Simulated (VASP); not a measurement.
# Ca2Hf (Fd-3m) in VASP: single point with PBE

Aim: the single point of Ca2Hf with PBE.

Everything below comes from runs of VASP 6.6.1. Logs are shortened: lines on timing, memory, paths and dates and some standing lists are left out, and cuts for length are marked.

### 1 The cell of the first run

It takes space group Fd-3m (No. 227, cubic). The conventional cell has a = 8.618 Å, b = 8.618 Å, c = 8.618 Å, α = 90.00°, β = 90.00°, γ = 90.00°. Ca (site symmetry -3m) has 6 Ca at 3.05 Å and 6 Hf at 3.57 Å within 4.0 Å. Hf (site symmetry -43m) has 12 Ca at 3.57 Å and 4 Hf at 3.73 Å within 4.7 Å.

### 2 Single point, PBE

POSCAR reads:

```
Ca2Hf
1.0
    0.0000000000      4.3090120000      4.3090120000
    4.3090120000      0.0000000000      4.3090120000
    4.3090120000      4.3090120000      0.0000000000
Ca Hf
4 2
Direct
    0.6250000000      0.6250000000      0.6250000000
    0.1250000000      0.6250000000      0.6250000000
    0.6250000000      0.6250000000      0.1250000000
    0.6250000000      0.1250000000      0.6250000000
    0.0000000000      0.0000000000      0.0000000000
    0.2500000000      0.2500000000      0.2500000000
```

INCAR.step1 reads:

```
ALGO = Normal
EDIFF = 1E-6
ENCUT = 400
GGA = PE
GGA_COMPAT = F
ISIF = 2
ISMEAR = -1
LASPH = T
LCHARG = T
LMAXMIX = 4
LORBIT = 11
LREAL = F
LWAVE = F
NBANDS = 39
NEDOS = 2001
NELM = 120
PREC = Accurate
SIGMA = 0.1
```

KPOINTS.step1 reads:

```
k-points
0
Gamma
  7 7 7
```

INCAR.step2 reads:

```
ALGO = Normal
EDIFF = 1E-6
ENCUT = 400
GGA = PE
GGA_COMPAT = F
ICHARG = 11
ISIF = 2
ISMEAR = -5
LASPH = T
LCHARG = F
LMAXMIX = 4
LORBIT = 11
LREAL = F
LWAVE = F
NEDOS = 1001
NELM = 120
PREC = Accurate
SIGMA = 0.1
```

KPOINTS.step2 reads:

```
k-points
0
Gamma
  11 11 11
```

Potentials or basis: VASP PAW PBE potentials, release 64 (Ca_sv, Hf_pv).

Run with:

```
cat potpaw_PBE.64/Ca_sv/POTCAR potpaw_PBE.64/Hf_pv/POTCAR > POTCAR
cp INCAR.step1 INCAR
cp KPOINTS.step1 KPOINTS
mpirun -np 1 vasp_std > vasp.out
cp INCAR.step2 INCAR
cp KPOINTS.step2 KPOINTS
mpirun -np 1 vasp_std > vasp.out
```

OUTCAR:

```text
EDIFF = 1E-6
   ENCUT = 400
   GGA = PE
   ICHARG = 11
   ISIF = 2
   ISMEAR = -5
   LASPH = T
   LORBIT = 11
   LREAL = F
   NELM = 120
   PREC = Accurate

 ion  position               nearest neighbor table
   1  0.625  0.625  0.625-   2 3.05   3 3.05   4 3.05   3 3.05   4 3.05   2 3.05
   2  0.125  0.625  0.625-   1 3.05   3 3.05   4 3.05   1 3.05   3 3.05   4 3.05
   3  0.625  0.625  0.125-   1 3.05   1 3.05   2 3.05   4 3.05   4 3.05   2 3.05
   4  0.625  0.125  0.625-   1 3.05   3 3.05   1 3.05   2 3.05   3 3.05   2 3.05
   5  0.000  0.000  0.000-   6 3.73   6 3.73   6 3.73   6 3.73
   6  0.250  0.250  0.250-   5 3.73   5 3.73   5 3.73   5 3.73

  LATTYP: Found a face centered cubic cell.
 ALAT       =     8.6180240000

  Lattice vectors:

 A1 = (   0.0000000000,   4.3090120000,   4.3090120000)
 A2 = (   4.3090120000,   0.0000000000,   4.3090120000)
 A3 = (   4.3090120000,   4.3090120000,   0.0000000000)

Analysis of symmetry for initial positions (statically):
=====================================================================
 Subroutine PRICEL returns:
 Original cell was already a primitive cell.

 Routine SETGRP: Setting up the symmetry group for a
 face centered cubic supercell.

 Subroutine GETGRP returns: Found 48 space group operations
 (whereof 24 operations were pure point group operations)
 out of a pool of 48 trial point group operations.

The static configuration has the point symmetry T_d .
 The point group associated with its full space group is O_h .

Analysis of symmetry for dynamics (positions and initial velocities):
=====================================================================
 Subroutine PRICEL returns:
 Original cell was already a primitive cell.

 Routine SETGRP: Setting up the symmetry group for a
 face centered cubic supercell.

 Subroutine GETGRP returns: Found 48 space group operations
 (whereof 24 operations were pure point group operations)
 out of a pool of 48 trial point group operations.

The dynamic configuration has the point symmetry T_d .
 The point group associated with its full space group is O_h .

 Subroutine INISYM returns: Found 48 space group operations
 (whereof 24 operations are pure point group operations),
 and found     1 'primitive' translations

----------------------------------------------------------------------------------------

                                     Primitive cell

  volume of cell :     160.0159

  direct lattice vectors                    reciprocal lattice vectors
     0.000000000  4.309012000  4.309012000    -0.116035880  0.116035880  0.116035880
     4.309012000  0.000000000  4.309012000     0.116035880 -0.116035880  0.116035880
     4.309012000  4.309012000  0.000000000     0.116035880  0.116035880 -0.116035880

  length of vectors
     6.093863211  6.093863211  6.093863211     0.200980040  0.200980040  0.200980040

  position of ions in fractional coordinates (direct lattice)
     0.625000000  0.625000000  0.625000000
     0.125000000  0.625000000  0.625000000
     0.625000000  0.625000000  0.125000000
     0.625000000  0.125000000  0.625000000
     0.000000000  0.000000000  0.000000000
     0.250000000  0.250000000  0.250000000

  ion indices of the primitive-cell ions
   primitive index   ion index
                 1           1
                 2           2
                 3           3
                 4           4
                 5           5
                 6           6

----------------------------------------------------------------------------------------

 KPOINTS: k-points

Automatic generation of k-mesh.
 Grid dimensions read from file:
 generate k-points for:   11   11   11

 Generating k-lattice:

  Cartesian coordinates                     Fractional coordinates (reciprocal lattice)
    -0.010548716  0.010548716  0.010548716     0.090909091  0.000000000  0.000000000
     0.010548716 -0.010548716  0.010548716     0.000000000  0.090909091  0.000000000
     0.010548716  0.010548716 -0.010548716     0.000000000  0.000000000  0.090909091

  Length of vectors
     0.018270913  0.018270913  0.018270913

  Shift w.r.t. Gamma in fractional coordinates (k-lattice)
     0.000000000  0.000000000  0.000000000

 TETIRR: Found    201 inequivalent tetrahedra from     7986

 Subroutine IBZKPT returns following result:
 ===========================================

 Found     56 irreducible k-points:

 Following reciprocal coordinates:
            Coordinates               Weight
  0.000000  0.000000  0.000000      1.000000
  0.090909  0.000000  0.000000      8.000000
  0.181818  0.000000  0.000000      8.000000
  0.272727  0.000000  0.000000      8.000000
  0.363636  0.000000  0.000000      8.000000
  0.454545  0.000000  0.000000      8.000000
[... 16 lines left out ...]
 -0.272727  0.181818  0.000000     24.000000
 -0.181818  0.181818  0.000000     12.000000
 [... further k-points ...]
   k-points           NKPTS =     56   k-points in BZ     NKDIM =     56   number of bands    NBANDS=     36
   number of dos      NEDOS =   1001   number of ions     NIONS =      6
   total plane-waves  NPLWV =  64000
   dimension x,y,z NGX =    40 NGY =   40 NGZ =   40
   dimension x,y,z NGXF=    80 NGYF=   80 NGZF=   80
   ions per type =               4   2
   NGX,Y,Z   is equivalent  to a cutoff of  10.91, 10.91, 10.91 a.u.
   NGXF,Y,Z  is equivalent  to a cutoff of  21.82, 21.82, 21.82 a.u.
 SYSTEM =  unknown system
   PREC   = accura    normal or accurate (medium, high low for compatibility)
   ISTART =      0    job   : 0-new  1-cont  2-samecut
   ICHARG =     11    charge: 1-file 2-atom 10-const
   ISPIN  =      1    spin polarized calculation?
   LNONCOLLINEAR =      F non collinear calculations
   LSORBIT =      F    spin-orbit coupling
   LASPH  =      T    aspherical Exc in radial PAW
   ENCUT  =  400.0 eV  29.40 Ry    5.42 a.u.   9.94  9.94  9.94*2*pi/ulx,y,z
   NELM   =    120;   NELMIN=  2; NELMDL=  0     # of ELM steps
   EDIFF  = 0.1E-05   stopping-criterion for ELM
   LREAL  =      F    real-space projection
[... 7 lines left out ...]
   TEBEG  =    0.0;   TEEND  =   0.0 temperature during run
   PSTRESS=    0.0 pullay stress
   NELECT =      60.0000    total number of electrons
   NUPDOWN=      -1.0000    fix difference up-down
   EMIN   =  10.00;   EMAX   =-10.00  energy-range for DOS
   EFERMI =   0.00;   METHOD = LEGACY
   ISMEAR =    -5;   SIGMA  =   0.10  broadening in eV -4-tet -1-fermi 0-gaus
   EFERMI_NEDOS =   21; number of points for ismear=-14 and -15
   IALGO  =     38    algorithm
   IMIX   =      4    mixing-type and parameters
     AMIX     =   0.40;   BMIX     =  1.00
     AMIX_MAG =   1.60;   BMIX_MAG =  1.00
  volume/ion in A,a.u.               =      26.67       179.97
  Fermi-wavevector in a.u.,A,eV,Ry     =   1.180513  2.230847 18.961237  1.393612
  Thomas-Fermi vector in A             =   2.316804
   LORBIT       =     11    0 simple, 1 ext, 2 COOP (PROOUT), +10 PAW based schemes
   GGA     = PE    functional components
   LHFCALC =     F    Hartree Fock is set to
   AEXX    =    0.0000 exact exchange contribution
   IVDW    =     0    specifies the selected vdW correction
   LEPSILON=     F    determine dielectric tensor
   LRPA    =     F    only Hartree local field effects (RPA)
 non-spin polarized calculation
 Fermi weights with tetrahedron method with Bloechl corrections
  energy-cutoff  :      400.00
  volume of cell :      160.02
 maximum number of plane-waves:      2921

 number of electron      59.9999980 magnetization

 Free energy of the ion-electron system (eV)
  ---------------------------------------------------
  ext. energy  EPLUGINS =         0.00000000
  ---------------------------------------------------
  free energy    TOTEN  =       -21.36330627 eV

  energy without entropy =      -21.36330627  energy(sigma->0) =      -21.36330627

 E-fermi :   3.8321     XC(G=0):  -9.7214

 val. band max:        3.8312546715   @ k =  -0.2727   0.2727   0.0909
 cond. band min:       3.7965521869   @ k =   0.1818   0.1818   0.0000
 fundamental gap:     -0.0347024847
 Fermi energy:         3.8321473218

 k-point     1 :       0.0000    0.0000    0.0000
  band No.  band energies     occupation
      1     -37.0747      2.00000
      2     -36.8767      2.00000
      3     -36.8767      2.00000
      4     -36.8767      2.00000
      5     -27.4508      2.00000
      6     -27.4508      2.00000
[... 28 lines left out ...]
     35       3.9873      0.00000
     36       5.2139      0.00000

 k-point     2 :       0.0909    0.0000    0.0000
  band No.  band energies     occupation
      1     -37.0718      2.00000
      2     -36.8797      2.00000
      3     -36.8767      2.00000
      4     -36.8767      2.00000
      5     -27.4511      2.00000
      6     -27.4511      2.00000
[... 28 lines left out ...]
     35       4.0474      0.00000
     36       5.2206      0.00000

 k-point     3 :       0.1818    0.0000    0.0000
  band No.  band energies     occupation
      1     -37.0635      2.00000
      2     -36.8885      2.00000
      3     -36.8767      2.00000
      4     -36.8767      2.00000
      5     -27.4520      2.00000
      6     -27.4520      2.00000
[... 28 lines left out ...]
     35       4.1379      0.00000
     36       5.2283      0.00000
[... 742 lines left out ...]
 k-point    23 :      -0.2727    0.1818    0.0000
  band No.  band energies     occupation
      1     -37.0329      2.00000
      2     -36.9203      2.00000
      3     -36.8769      2.00000
      4     -36.8768      2.00000
      5     -27.4559      2.00000
      6     -27.4540      2.00000
[... 28 lines left out ...]
     35       4.6005      0.00000
     36       5.0692      0.00000

 k-point    24 :      -0.1818    0.1818    0.0000
  band No.  band energies     occupation
      1     -37.0464      2.00000
      2     -36.9063      2.00000
      3     -36.8768      2.00000
      4     -36.8767      2.00000
      5     -27.4548      2.00000
      6     -27.4530      2.00000
[... 28 lines left out ...]
     35       4.4139      0.00000
     36       5.0508      0.00000

 [... further k-points ...]

------------------------ aborting loop because EDIFF is reached ----------------------------------------

  FORCE on cell =-STRESS in cart. coord.  units (eV):
  Direction    XX          YY          ZZ          XY          YZ          ZX
  --------------------------------------------------------------------------------------
  -------------------------------------------------------------------------------------
  Total        5.8733882      5.8733882      5.8733882     -0.0000000     -0.0000000     -0.0000000
  in kB       58.8079696     58.8079696     58.8079696     -0.0000000     -0.0000000     -0.0000000
  external PRESSURE =      58.8079696 kB  Pullay stress =       0.0000000 kB

 VOLUME and BASIS-vectors are now :
 -----------------------------------------------------------------------------
  energy-cutoff  :      400.00
  volume of cell :      160.02
      direct lattice vectors                 reciprocal lattice vectors
     0.000000000  4.309012000  4.309012000    -0.116035880  0.116035880  0.116035880
     4.309012000  0.000000000  4.309012000     0.116035880 -0.116035880  0.116035880
     4.309012000  4.309012000  0.000000000     0.116035880  0.116035880 -0.116035880

 POSITION                                       TOTAL-FORCE (eV/Angst)
 -----------------------------------------------------------------------------------
      5.38626      5.38626      5.38626         0.000000     -0.000000      0.000000
      5.38626      3.23176      3.23176        -0.000000     -0.000000     -0.000000
      3.23176      3.23176      5.38626         0.000000      0.000000      0.000000
      3.23176      5.38626      3.23176        -0.000000     -0.000000      0.000000
      0.00000      0.00000      0.00000        -0.000000     -0.000000      0.000000
      2.15451      2.15451      2.15451         0.000000      0.000000      0.000000
 -----------------------------------------------------------------------------------
    total drift:                                0.000000      0.000000      0.000000

  FREE ENERGIE OF THE ION-ELECTRON SYSTEM (eV)
  ---------------------------------------------------
  free  energy   TOTEN  =       -21.3633062661 eV

  energy  without entropy=      -21.3633062661  energy(sigma->0) =      -21.36330627

 total charge

# of ion       s       p       d       tot
------------------------------------------
    1        2.116   5.826   0.357   8.299
    2        2.116   5.826   0.357   8.299
    3        2.116   5.826   0.357   8.299
    4        2.116   5.826   0.357   8.299
    5        0.364   6.285   1.305   7.953
    6        0.364   6.285   1.305   7.953
--------------------------------------------------
tot          9.191  35.873   4.039  49.102
```

Wall time 4 min (1 thread of Intel Xeon 8481C, shared host); peak memory 0.35 GiB.

What came out:

```
Valence electrons inside the program's atomic spheres : Ca 8.30; Hf 7.95
```

Caveat: spin-orbit coupling is left out, which moves the levels of the heavy elements.
